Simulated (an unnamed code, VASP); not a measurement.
## Sn12O25 in VASP and in the unnamed code

```xyz
37
Lattice="-5.3733 5.3733 1.6162 -5.3733 -5.3733 1.6162 0.0000 0.0000 9.6974" Properties=species:S:1:pos:R:3 pbc="T T T"
Sn   -3.5737   -1.6051    1.6102
Sn   -3.5719   -1.6038    4.8408
Sn   -3.5706   -1.5971    8.0757
Sn   -6.9787   -1.7795    3.2262
Sn   -6.9737   -1.7833    6.4565
Sn   -6.9736   -1.7819    9.6928
Sn   -3.7467    1.7979    3.2258
Sn   -3.7535    1.8020    6.4566
Sn   -3.7542    1.8047    9.6932
Sn   -7.1540    1.6244    4.8417
Sn   -7.1572    1.6183    8.0726
Sn   -7.1543    1.6226   11.3098
O    -5.8095    1.7338    3.2263
O    -5.8123    1.7307    6.4586
O    -5.8146    1.7318    9.6899
O    -3.6409    0.4565    1.6084
O    -3.6408    0.4566    4.8433
O    -3.6420    0.4619    8.0751
O    -7.0867   -0.4372    4.8429
O    -7.0846   -0.4413    8.0746
O    -7.0848   -0.4363   11.3072
O    -4.9170   -1.7142    3.2262
O    -4.9130   -1.7115    6.4595
O    -4.9152   -1.7119    9.6904
O    -2.2328   -1.6657    3.2250
O    -2.2309   -1.6692    6.4596
O    -2.2335   -1.6690    9.6910
O    -7.0385   -3.1218    4.8402
O    -7.0399   -3.1225    8.0758
O    -7.0445   -3.1187   11.3084
O    -8.4936    1.6862    3.2278
O    -8.4940    1.6878    6.4574
O    -8.4965    1.6876    9.6903
O    -3.6887    3.1406    1.6128
O    -3.6829    3.1389    4.8416
O    -3.6862    3.1433    8.0725
O   -10.6236    0.1038    9.6959
```

Alike in both runs: functional PBE; k mesh 2 × 2 × 1; occupations gaussian, width 0.05 eV; collinear spin.

The unnamed code relaxed the structure, and its values are those at the end. VASP's run is a single point on that final structure, the one shown.

```csv
,VASP,unnamed code
version,VASP 6.6.1,unnamed code
potentials or method,"VASP PAW PBE potentials, release 64 (Sn_d, O)","scalar-relativistic, plane waves, PAW"
plane-wave cutoff (eV),520,420
valence electrons in the cell,318,318
```

```csv
,VASP,unnamed code,unnamed code less VASP
rms of the force components (eV/Å),0.022,0.011,-0.0114
net moment per atom (μB),0.05,0.05,0.000
size of the moment on the site where the two differ most (μB),1.49,1.79,+0.307
```

Site moments also hang on the region over which each program counts them.

Run times:

|  | VASP | unnamed code |
| --- | --- | --- |
| wall time | not given | 131 s |
| run on | 1 MPI rank | 4 threads |
| processor | AMD EPYC 7R13 (Zen 3) | Arm Neoverse V2 |
| GPUs | 1 NVIDIA H100 GPU | none |
| launch command | `mpirun -np 1 vasp_std > vasp.out` | `dft run input.yaml --threads 4 --pin off --max-ram 10240MiB --backend cpu --events-out ev --progress --plain --runs-dir out` |

Each time is that of a single run on a shared host, so it is rough. The unnamed code's time covers its whole relaxation, of 6 steps. The unnamed code was a development build.
